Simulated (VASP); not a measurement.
# CoO3F (R-3c) in VASP: single point with r2SCAN

Aim: the single point of CoO3F with r2SCAN.

Everything below comes from runs of VASP 6.6.1. Logs are shortened: lines on timing, memory, paths and dates and some standing lists are left out, and cuts for length are marked.

## Step 1: The cell of the first run

The structure is trigonal, space group R-3c (No. 167). Conventional cell: a = 4.594 Å, b = 4.594 Å, c = 15.004 Å, α = 90.00°, β = 90.00°, γ = 120.00°. Co (site symmetry -3) has 6 O at 2.09 Å within 2.8 Å. Within 1.7 Å of F (site symmetry 32) lie 3 O at 1.27 Å. O (site symmetry 2) has 1 F at 1.27 Å within 1.7 Å.

## Step 2: Single point, r2SCAN

Contents of POSCAR:

```
CoO3F
1.0
    4.5944164700      0.0000000000      0.0000000000
   -2.2972082300      3.9788831600      0.0000000000
   -2.2972082300      1.3262940500      5.0014912600
Co F O
2 2 6
Direct
    0.0000000000      0.0000000000      0.0000000000
    0.5000000000      0.5000000000      0.5000000000
    0.2500000000      0.7500000000      0.7500000000
    0.7500000000      0.2500000000      0.2500000000
    0.5264000000      0.7500000000      0.7500000000
    0.2500000000      0.0264000000      0.7500000000
    0.9736000000      0.4736000000      0.7500000000
    0.4736000000      0.2500000000      0.2500000000
    0.7500000000      0.9736000000      0.2500000000
    0.0264000000      0.5264000000      0.2500000000
```

Contents of INCAR.step1:

```
SYSTEM = CoO3F
PREC = Accurate
ENCUT = 520
ISMEAR = -5
SIGMA = 0.1
LREAL = .False.
LASPH = .True.
NELM = 100
LMAXMIX = 4
GGA = PE
ALGO = Normal
EDIFF = 1E-4
LWAVE = .True.
LCHARG = .False.
```

Contents of INCAR.step2:

```
SYSTEM = CoO3F
PREC = Accurate
ENCUT = 520
EDIFF = 1E-7
ISMEAR = -1
SIGMA = 0.1
LREAL = .False.
LASPH = .True.
NELM = 100
ALGO = Normal
ISIF = 2
LWAVE = .False.
LCHARG = .False.
LMAXMIX = 4
METAGGA = R2SCAN
LMIXTAU = .True.
LORBIT = 11
ISTART = 1
```

Contents of KPOINTS:

```
regular mesh
0
Gamma
  7 7 7
  0 0 0
```

Potentials or basis: VASP PAW PBE potentials, release 64 (Co, F, O).

Launch:

```
cat potpaw_PBE.64/Co/POTCAR potpaw_PBE.64/F/POTCAR potpaw_PBE.64/O/POTCAR > POTCAR
cp INCAR.step1 INCAR
mpirun -np 1 vasp_std > vasp.out
cp INCAR.step2 INCAR
mpirun -np 1 vasp_std > vasp.out
```

OUTCAR:

```text
SYSTEM = CoO3F
   PREC = Accurate
   ENCUT = 520
   EDIFF = 1E-7
   ISMEAR = -1
   LREAL = .False.
   LASPH = .True.
   NELM = 100
   ISIF = 2
   METAGGA = R2SCAN
   LORBIT = 11
   ISTART = 1

 ion  position               nearest neighbor table
   1  0.000  0.000  0.000-   6 2.09   9 2.09   8 2.09   5 2.09   7 2.09  10 2.09
   2  0.500  0.500  0.500-   7 2.09  10 2.09   8 2.09   5 2.09   9 2.09   6 2.09
   3  0.250  0.750  0.750-   5 1.27   6 1.27   7 1.27
   4  0.750  0.250  0.250-   8 1.27   9 1.27  10 1.27
   5  0.526  0.750  0.750-   3 1.27   2 2.09   1 2.09
   6  0.250  0.026  0.750-   3 1.27   1 2.09   2 2.09
   7  0.974  0.474  0.750-   3 1.27   2 2.09   1 2.09
   8  0.474  0.250  0.250-   4 1.27   2 2.09   1 2.09
   9  0.750  0.974  0.250-   4 1.27   1 2.09   2 2.09
  10  0.026  0.526  0.250-   4 1.27   2 2.09   1 2.09

  LATTYP: Found a trigonal (rhomboedric) cell.
 ALAT       =     5.6613729616
 COS(alpha) =     0.6707031822

  Lattice vectors:

 A1 = (  -0.0000000000,  -2.6525891100,   5.0014912600)
 A2 = (   2.2972082400,   1.3262940500,   5.0014912600)
 A3 = (  -2.2972082300,   1.3262940500,   5.0014912600)

Analysis of symmetry for initial positions (statically):
=====================================================================
 Subroutine PRICEL returns:
 Original cell was already a primitive cell.

 Routine SETGRP: Setting up the symmetry group for a
 trigonal (rhombohedral) supercell.

 Subroutine GETGRP returns: Found 12 space group operations
 (whereof  6 operations were pure point group operations)
 out of a pool of 12 trial point group operations.

The static configuration has the point symmetry S_6 .
 The point group associated with its full space group is D_3d.

Analysis of symmetry for dynamics (positions and initial velocities):
=====================================================================
 Subroutine PRICEL returns:
 Original cell was already a primitive cell.

 Routine SETGRP: Setting up the symmetry group for a
 trigonal (rhombohedral) supercell.

 Subroutine GETGRP returns: Found 12 space group operations
 (whereof  6 operations were pure point group operations)
 out of a pool of 12 trial point group operations.

The dynamic configuration has the point symmetry S_6 .
 The point group associated with its full space group is D_3d.

 Subroutine INISYM returns: Found 12 space group operations
 (whereof  6 operations are pure point group operations),
 and found     1 'primitive' translations

----------------------------------------------------------------------------------------

                                     Primitive cell

  volume of cell :      91.4305

  direct lattice vectors                    reciprocal lattice vectors
     4.594416470  0.000000000  0.000000000     0.217655497  0.125663403  0.066646797
    -2.297208230  3.978883160  0.000000000     0.000000000  0.251326807 -0.066646772
    -2.297208230  1.326294050  5.001491260     0.000000000  0.000000000  0.199940367

  length of vectors
     4.594416470  4.594418010  5.661372306     0.260013465  0.260013377  0.199940367

  position of ions in fractional coordinates (direct lattice)
     0.000000000  0.000000000  0.000000000
     0.500000000  0.500000000  0.500000000
     0.250000000  0.750000000  0.750000000
     0.750000000  0.250000000  0.250000000
     0.526400000  0.750000000  0.750000000
     0.250000000  0.026400000  0.750000000
     0.973600000  0.473600000  0.750000000
     0.473600000  0.250000000  0.250000000
     0.750000000  0.973600000  0.250000000
     0.026400000  0.526400000  0.250000000

  ion indices of the primitive-cell ions
   primitive index   ion index
                 1           1
                 2           2
                 3           3
                 4           4
                 5           5
                 6           6
                 7           7
                 8           8
                 9           9
                10          10

----------------------------------------------------------------------------------------

 KPOINTS: regular mesh

Automatic generation of k-mesh.
 Grid dimensions read from file:
 generate k-points for:    7    7    7

 Generating k-lattice:

  Cartesian coordinates                     Fractional coordinates (reciprocal lattice)
     0.031093642  0.017951915  0.009520971     0.142857143 -0.000000000 -0.000000000
     0.000000000  0.035903830 -0.009520967     0.000000000  0.142857143 -0.000000000
     0.000000000  0.000000000  0.028562910     0.000000000  0.000000000  0.142857143

  Length of vectors
     0.037144781  0.037144768  0.028562910

  Shift w.r.t. Gamma in fractional coordinates (k-lattice)
     0.000000000  0.000000000  0.000000000

 Subroutine IBZKPT returns following result:
 ===========================================

 Found     44 irreducible k-points:

 Following reciprocal coordinates:
            Coordinates               Weight
  0.000000  0.000000  0.000000      1.000000
  0.142857 -0.000000  0.000000      6.000000
  0.285714  0.000000  0.000000      6.000000
  0.428571 -0.000000  0.000000      6.000000
  0.142857  0.142857 -0.000000      6.000000
  0.285714  0.142857 -0.000000     12.000000
[... 16 lines left out ...]
  0.142857  0.285714  0.142857     12.000000
  0.285714  0.285714  0.142857     12.000000
 [... further k-points ...]
   k-points           NKPTS =     44   k-points in BZ     NKDIM =     44   number of bands    NBANDS=     40
   number of dos      NEDOS =    301   number of ions     NIONS =     10
   total plane-waves  NPLWV =  54432
   dimension x,y,z NGX =    36 NGY =   36 NGZ =   42
   dimension x,y,z NGXF=    72 NGYF=   72 NGZF=   84
   ions per type =               2   2   6
   NGX,Y,Z   is equivalent  to a cutoff of  13.03, 13.03, 12.33 a.u.
   NGXF,Y,Z  is equivalent  to a cutoff of  26.05, 26.05, 24.67 a.u.
 SYSTEM =  CoO3F
   PREC   = accura    normal or accurate (medium, high low for compatibility)
   ISTART =      1    job   : 0-new  1-cont  2-samecut
   ICHARG =      0    charge: 1-file 2-atom 10-const
   ISPIN  =      1    spin polarized calculation?
   LNONCOLLINEAR =      F non collinear calculations
   LSORBIT =      F    spin-orbit coupling
   LASPH  =      T    aspherical Exc in radial PAW
   ENCUT  =  520.0 eV  38.22 Ry    6.18 a.u.   8.54  8.54 10.53*2*pi/ulx,y,z
   NELM   =    100;   NELMIN=  2; NELMDL=  0     # of ELM steps
   EDIFF  = 0.1E-06   stopping-criterion for ELM
   LREAL  =      F    real-space projection
   EDIFFG = 0.1E-05   stopping-criterion for IOM
   NSW    =      0    number of steps for IOM
   IBRION =     -1    ionic relax: 0-MD 1-quasi-New 2-CG
   NFREE  =      0    steps in history (QN), initial steepest desc. (CG)
   ISIF   =      2    stress and relaxation
   ISYM   =      2    0-nonsym 1-usesym 2-fastsym
   POTIM  = 0.5000    time-step for ionic-motion
   TEBEG  =    0.0;   TEEND  =   0.0 temperature during run
   PSTRESS=    0.0 pullay stress
   NELECT =      68.0000    total number of electrons
   NUPDOWN=      -1.0000    fix difference up-down
   EMIN   =  10.00;   EMAX   =-10.00  energy-range for DOS
   EFERMI =   0.00;   METHOD = LEGACY
   ISMEAR =    -1;   SIGMA  =   0.10  broadening in eV -4-tet -1-fermi 0-gaus
   EFERMI_NEDOS =   21; number of points for ismear=-14 and -15
   IALGO  =     38    algorithm
   IMIX   =      4    mixing-type and parameters
     AMIX     =   0.40;   BMIX     =  1.00
     AMIX_MAG =   1.60;   BMIX_MAG =  1.00
  volume/ion in A,a.u.               =       9.14        61.70
  Fermi-wavevector in a.u.,A,eV,Ry     =   1.483249  2.802935 29.933200  2.200028
  Thomas-Fermi vector in A             =   2.596934
   LORBIT       =     11    0 simple, 1 ext, 2 COOP (PROOUT), +10 PAW based schemes
   METAGGA = R2SCAN    functional components
   LHFCALC =     F    Hartree Fock is set to
   AEXX    =    0.0000 exact exchange contribution
   IVDW    =     0    specifies the selected vdW correction
   LEPSILON=     F    determine dielectric tensor
   LRPA    =     F    only Hartree local field effects (RPA)
 non-spin polarized calculation
  energy-cutoff  :      520.00
  volume of cell :       91.43
 maximum number of plane-waves:      2485
 NGX is ok and might be reduce to    36

 number of electron      68.0000005 magnetization

 Free energy of the ion-electron system (eV)
  ---------------------------------------------------
  ext. energy  EPLUGINS =         0.00000000
  ---------------------------------------------------
  free energy    TOTEN  =       -44.82813096 eV

  energy without entropy =      -44.63860118  energy(sigma->0) =      -44.73336607

 E-fermi :   5.9113     XC(G=0): -12.0133

 val. band max:        5.8862456175   @ k =   0.4286  -0.0000   0.0000
 cond. band min:       5.9285872488   @ k =   0.1429   0.1429  -0.0000
 fundamental gap:      0.0423416313
 Fermi energy:         5.9112729570

 k-point     1 :       0.0000    0.0000    0.0000
  band No.  band energies     occupation
      1     -32.9070      2.00000
      2     -32.8426      2.00000
      3     -20.0488      2.00000
      4     -20.0488      2.00000
      5     -19.9180      2.00000
      6     -19.9180      2.00000
[... 32 lines left out ...]
     39       9.4643      0.00000
[... 988 lines left out ...]
     39       9.6786      0.00000
     40       9.8515      0.00000

 [... further k-points ...]

------------------------ aborting loop because EDIFF is reached ----------------------------------------

  FORCE on cell =-STRESS in cart. coord.  units (eV):
  Direction    XX          YY          ZZ          XY          YZ          ZX
  --------------------------------------------------------------------------------------
  -------------------------------------------------------------------------------------
  Total       59.9800603     59.9801140     -4.9203868      0.0000001      0.0000003     -0.0000000
  in kB     1051.0573645   1051.0583056    -86.2221338      0.0000013      0.0000058     -0.0000001
  external PRESSURE =     671.9645121 kB  Pullay stress =       0.0000000 kB

 VOLUME and BASIS-vectors are now :
 -----------------------------------------------------------------------------
  energy-cutoff  :      520.00
  volume of cell :       91.43
      direct lattice vectors                 reciprocal lattice vectors
     4.594416470  0.000000000  0.000000000     0.217655497  0.125663403  0.066646797
    -2.297208230  3.978883160  0.000000000     0.000000000  0.251326807 -0.066646772
    -2.297208230  1.326294050  5.001491260     0.000000000  0.000000000  0.199940367

 POSITION                                       TOTAL-FORCE (eV/Angst)
 -----------------------------------------------------------------------------------
      0.00000      0.00000      0.00000         0.000000      0.000000     -0.000000
      0.00000      2.65259      2.50075         0.000000     -0.000000     -0.000000
     -2.29721      3.97888      3.75112         0.000000     -0.000000     -0.000000
      2.29721      1.32629      1.25037         0.000000     -0.000000     -0.000000
     -1.02731      3.97888      3.75112        18.329698     -0.000000     -0.000000
     -0.63495      1.09976      3.75112        -9.164849     15.873991     -0.000000
      1.66226      2.87912      3.75112        -9.164849    -15.873991      0.000000
      1.02731      1.32629      1.25037       -18.329698      0.000000      0.000000
      0.63495      4.20541      1.25037         9.164849    -15.873991      0.000000
     -1.66226      2.42606      1.25037         9.164849     15.873991     -0.000000
 -----------------------------------------------------------------------------------
    total drift:                                0.000000      0.000000      0.000000

  FREE ENERGIE OF THE ION-ELECTRON SYSTEM (eV)
  ---------------------------------------------------
  free  energy   TOTEN  =       -44.8281309571 eV

  energy  without entropy=      -44.6386011786  energy(sigma->0) =      -44.73336607

 total charge

# of ion       s       p       d       tot
------------------------------------------
    1        0.270   0.335   7.311   7.916
    2        0.270   0.335   7.311   7.916
    3        1.838   4.334   0.000   6.172
    4        1.838   4.334   0.000   6.172
    5        1.620   3.413   0.000   5.033
    6        1.620   3.413   0.000   5.033
    7        1.620   3.413   0.000   5.033
    8        1.620   3.413   0.000   5.033
    9        1.620   3.413   0.000   5.033
   10        1.620   3.413   0.000   5.033
--------------------------------------------------
tot         13.934  29.817  14.622  58.374
```

It took 9.6 min on 1 thread of AMD EPYC 9R45 (Zen 5), shared host; peak memory 0.28 GiB.

What came out:

| Quantity | Value |
| --- | --- |
| Free energy | -44.8281 eV |
| Pressure | 67.2 GPa |
| Largest force | 18.330 eV/Å |
| Band gap on the k mesh | zero (bands 34 and 35 overlap by 0.35 eV) |
| Valence electrons inside the program's atomic spheres | Co 7.92; F 6.17; O 5.03 |

Forces on the atoms (eV/Å):
```
Co    0.000   0.000   0.000
Co    0.000   0.000   0.000
F     0.000   0.000   0.000
F     0.000   0.000   0.000
O    18.330   0.000   0.000
O    -9.165  15.874   0.000
O    -9.165 -15.874   0.000
O   -18.330   0.000   0.000
O     9.165 -15.874   0.000
O     9.165  15.874   0.000
```

Stress tensor (GPa, compression positive):
```
105.11   0.00   0.00
  0.00 105.11   0.00
  0.00   0.00  -8.62
```

Caveat: the cell stands under pressure; the PAW data sets were made with another functional, which shifts forces and pressure a little; the run has no spin polarisation; semilocal functionals often make such compounds metallic where correlation or magnetic order opens a gap, which also shifts bond lengths.
